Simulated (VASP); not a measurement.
# MgS (I4/mmm) in VASP: further runs, part 2 of 2

VASP 6.6.1.

## Step 3: Electric field gradients, LDA (zz strain of +3 %)

Contents of INCAR:

```
SYSTEM = MgS
PREC     = Accurate       ! precision mode
ENCUT    = 520            ! plane-wave cutoff, eV
EDIFF    = 1E-8           ! SCF threshold, eV
ISMEAR   = -1             ! smearing method
SIGMA    = 0.01           ! smearing width, eV
LREAL    = .FALSE.        ! projectors in reciprocal space
LASPH    = .TRUE.         ! aspherical terms in the spheres
NELM     = 120            ! most SCF steps
ALGO     = Normal         ! electronic algorithm
ISIF     = 2              ! what is computed and relaxed
LWAVE    = .FALSE.        ! write WAVECAR
LCHARG   = .FALSE.        ! write CHGCAR
LEFG     = .TRUE.       
NBANDS   = 11             ! bands
GGA_COMPAT= .FALSE.
```

Contents of KPOINTS:

```
Automatic mesh
0
G
  8 8 8
  0 0 0
```

Contents of POSCAR:

```
MgS
1.0
    0.0000000000      2.6016500000      2.6796995000
    2.6016500000      0.0000000000      2.6796995000
    2.6016500000      2.6016500000      0.0000000000
Mg S
1 1
Direct
    0.0000000000      0.0000000000      0.0000000000
    0.5000000000      0.5000000000      0.5000000000
```

Potentials or basis: VASP PAW LDA potentials, release 64 (Mg, S).

Run with:

```sh
$ cat potpaw_LDA.64/Mg/POTCAR potpaw_LDA.64/S/POTCAR > POTCAR
$ mpirun -np 1 vasp_std > vasp.out
```

OUTCAR:

```text
SYSTEM = MgS
   PREC = Accurate
   ENCUT = 520
   EDIFF = 1E-8
   ISMEAR = -1
   LREAL = .FALSE.
   LASPH = .TRUE.
   NELM = 120
   ISIF = 2

 ion  position               nearest neighbor table
   1  0.000  0.000  0.000-   2 2.60   2 2.60   2 2.60   2 2.60   2 2.68   2 2.68
   2  0.500  0.500  0.500-   1 2.60   1 2.60   1 2.60   1 2.60   1 2.68   1 2.68

  LATTYP: Found a body centered tetragonal cell.
 ALAT       =     3.6792887145
 C/A-ratio  =     1.4566399692

  Lattice vectors:

 A1 = (  -2.6016500000,   0.0000000000,   2.6796995000)
 A2 = (   2.6016500000,   0.0000000000,   2.6796995000)
 A3 = (   0.0000000000,   2.6016500000,  -2.6796995000)

Analysis of symmetry for initial positions (statically):
=====================================================================
 Subroutine PRICEL returns:
 Original cell was already a primitive cell.

 Routine SETGRP: Setting up the symmetry group for a
 body centered tetragonal supercell.

 Subroutine GETGRP returns: Found 16 space group operations
 (whereof 16 operations were pure point group operations)
 out of a pool of 16 trial point group operations.

The static configuration has the point symmetry D_4h.

Analysis of symmetry for dynamics (positions and initial velocities):
=====================================================================
 Subroutine PRICEL returns:
 Original cell was already a primitive cell.

 Routine SETGRP: Setting up the symmetry group for a
 body centered tetragonal supercell.

 Subroutine GETGRP returns: Found 16 space group operations
 (whereof 16 operations were pure point group operations)
 out of a pool of 16 trial point group operations.

The dynamic configuration has the point symmetry D_4h.

 Subroutine INISYM returns: Found 16 space group operations
 (whereof 16 operations are pure point group operations),
 and found     1 'primitive' translations

----------------------------------------------------------------------------------------

                                     Primitive cell

  volume of cell :      36.2755

  direct lattice vectors                    reciprocal lattice vectors
     0.000000000  2.601650000  2.679699500    -0.192185728  0.192185728  0.186588086
     2.601650000  0.000000000  2.679699500     0.192185728 -0.192185728  0.186588086
     2.601650000  2.601650000  0.000000000     0.192185728  0.192185728 -0.186588086

  length of vectors
     3.734885826  3.734885826  3.679288715     0.329675328  0.329675328  0.329675328

  position of ions in fractional coordinates (direct lattice)
     0.000000000  0.000000000  0.000000000
     0.500000000  0.500000000  0.500000000

  ion indices of the primitive-cell ions
   primitive index   ion index
                 1           1
                 2           2

----------------------------------------------------------------------------------------

 KPOINTS: Automatic mesh

Automatic generation of k-mesh.
[... 75 lines left out ...]
   TEBEG  =    0.0;   TEEND  =   0.0 temperature during run
   PSTRESS=    0.0 pullay stress
   NELECT =       8.0000    total number of electrons
   NUPDOWN=      -1.0000    fix difference up-down
   EMIN   =  10.00;   EMAX   =-10.00  energy-range for DOS
   EFERMI =   0.00;   METHOD = LEGACY
   ISMEAR =    -1;   SIGMA  =   0.01  broadening in eV -4-tet -1-fermi 0-gaus
   EFERMI_NEDOS =   21; number of points for ismear=-14 and -15
   IALGO  =     38    algorithm
   IMIX   =      4    mixing-type and parameters
     AMIX     =   0.40;   BMIX     =  1.00
     AMIX_MAG =   1.60;   BMIX_MAG =  1.00
  volume/ion in A,a.u.               =      18.14       122.40
  Fermi-wavevector in a.u.,A,eV,Ry     =   0.989085  1.869099 13.310428  0.978289
  Thomas-Fermi vector in A             =   2.120658
   LORBIT       =      0    0 simple, 1 ext, 2 COOP (PROOUT), +10 PAW based schemes
   GGA     = CA    functional components
   LHFCALC =     F    Hartree Fock is set to
   AEXX    =    0.0000 exact exchange contribution
   IVDW    =     0    specifies the selected vdW correction
   LEPSILON=     F    determine dielectric tensor
   LRPA    =     F    only Hartree local field effects (RPA)
 non-spin polarized calculation
  energy-cutoff  :      520.00
  volume of cell :       36.28
 maximum number of plane-waves:       996
   NGX = 13   NGY = 13   NGZ = 13

 number of electron       8.0000001 magnetization

 Free energy of the ion-electron system (eV)
  ---------------------------------------------------
  ext. energy  EPLUGINS =         0.00000000
  ---------------------------------------------------
  free energy    TOTEN  =        -9.53475166 eV

  energy without entropy =       -9.53475166  energy(sigma->0) =       -9.53475166

 E-fermi :   3.5986     XC(G=0):  -9.8659

 val. band max:        3.3993364826   @ k =   0.0000   0.0000   0.0000
 cond. band min:       5.7708771226   @ k =   0.5000   0.0000   0.5000
 fundamental gap:      2.3715406400
 Fermi energy:         3.5986150103

 k-point     1 :       0.0000    0.0000    0.0000
  band No.  band energies     occupation
      1      -9.1587      2.00000
      2       3.2747      2.00000
      3       3.2747      2.00000
      4       3.3993      2.00000
      5       6.5835      0.00000
      6      10.9775      0.00000
      7      11.2779      0.00000
      8      11.2779      0.00000
      9      13.3427      0.00000
     10      13.7497      0.00000
     11      15.4197      0.00000
[... 309 lines left out ...]
 k-point    24 :       0.3750   -0.0000    0.1250
  band No.  band energies     occupation
      1      -8.1856      2.00000
      2      -0.4132      2.00000
      3       2.4528      2.00000
      4       2.5381      2.00000
      5       8.3281      0.00000
      6       9.7821      0.00000
      7      11.0833      0.00000
      8      11.3535      0.00000
      9      14.2686      0.00000
     10      15.9681      0.00000
     11      15.9968      0.00000

 [... further k-points ...]
[... 5 lines left out ...]
  --------------------------------------------------------------------------------------
  -------------------------------------------------------------------------------------
  Total       -1.1054462     -1.1054462     -1.6087655      0.0000000      0.0000000     -0.0000000
  in kB      -48.8241130    -48.8241130    -71.0541558      0.0000000      0.0000000     -0.0000000
  external PRESSURE =     -56.2341273 kB  Pullay stress =       0.0000000 kB

 VOLUME and BASIS-vectors are now :
 -----------------------------------------------------------------------------
  energy-cutoff  :      520.00
  volume of cell :       36.28
      direct lattice vectors                 reciprocal lattice vectors
     0.000000000  2.601650000  2.679699500    -0.192185728  0.192185728  0.186588086
     2.601650000  0.000000000  2.679699500     0.192185728 -0.192185728  0.186588086
     2.601650000  2.601650000  0.000000000     0.192185728  0.192185728 -0.186588086

 POSITION                                       TOTAL-FORCE (eV/Angst)
 -----------------------------------------------------------------------------------
      0.00000      0.00000      0.00000        -0.000000     -0.000000      0.000000
      2.60165      2.60165      2.67970         0.000000      0.000000     -0.000000
 -----------------------------------------------------------------------------------
    total drift:                                0.000000      0.000000      0.000000

  FREE ENERGIE OF THE ION-ELECTRON SYSTEM (eV)
  ---------------------------------------------------
  free  energy   TOTEN  =        -9.5347516591 eV

  energy  without entropy=       -9.5347516591  energy(sigma->0) =       -9.53475166

 Electric field gradients (V/A^2)
---------------------------------------------------------------------
 ion       V_xx      V_yy      V_zz      V_xy      V_xz      V_yz
---------------------------------------------------------------------
   1      -2.329    -2.329     4.658     0.000    -0.000    -0.000
   2      -0.830    -0.830     1.660    -0.001    -0.000    -0.000
---------------------------------------------------------------------

 Electric field gradients after diagonalization (V/A^2)
 (convention: |V_zz| > |V_xx| > |V_yy|)
----------------------------------------------------------------------
 ion       V_xx      V_yy      V_zz     asymmetry (V_yy - V_xx)/ V_zz
----------------------------------------------------------------------
   1      -2.329    -2.329     4.658       0.000
   2      -0.831    -0.829     1.660       0.001
----------------------------------------------------------------------

           NMR quadrupolar parameters

 Cq : quadrupolar parameter    Cq=e*Q*V_zz/h
 eta: asymmetry parameters     (V_yy - V_xx)/ V_zz
 Q  : nuclear electric quadrupole moment in mb (millibarn)
----------------------------------------------------------------------
 ion       Cq(MHz)       eta       Q (mb)
----------------------------------------------------------------------
   1       0.011       0.000       1.000
   2       0.004       0.001       1.000
----------------------------------------------------------------------
```

Run time: 24 s. Hardware: 1 thread of Intel Xeon 8481C, shared host; peak memory 0.15 GiB.

What came out:

```yaml
Free_energy: -9.5348 eV
Pressure: -5.6 GPa
Band_gap_on_the_k_mesh: 2.37 eV (least direct gap 3.18 eV)
Largest_electric_field_gradient_by_atom: Mg +4.7; S +1.7 V/Å²
```

Levels at points of the mesh, in eV from the valence-band top:
```csv
k point,band 1,band 2,band 3,band 4,band 5,band 6,band 7,band 8
"(0.00, 0.00, 0.00)",-12.56,-0.12,-0.12,0.00,3.18,7.58,7.88,7.88
"(0.50, 0.00, 0.00)",-11.30,-4.84,-0.69,-0.60,4.24,6.49,6.78,9.45
"(0.50, 0.50, 0.00)",-11.02,-4.20,-1.64,-1.64,2.52,4.33,11.21,12.55
"(0.50, 0.00, 0.50)",-10.91,-4.17,-1.89,-1.64,2.37,4.23,11.52,12.26
```

Electric field gradients, principal values (V/Å²):
```
atom   least  middle  greatest (by size)
1 Mg  -2.329  -2.329               4.658
 2 S  -0.829  -0.831               1.660
```

Caveat: the cell differs from its parent crystal (zz strain of +3 %); the cell stands under tension; without QUAD_EFG the Cq values of the log hold for a quadrupole moment of 1 mb, not for the nuclei. A k mesh can miss the band edges.
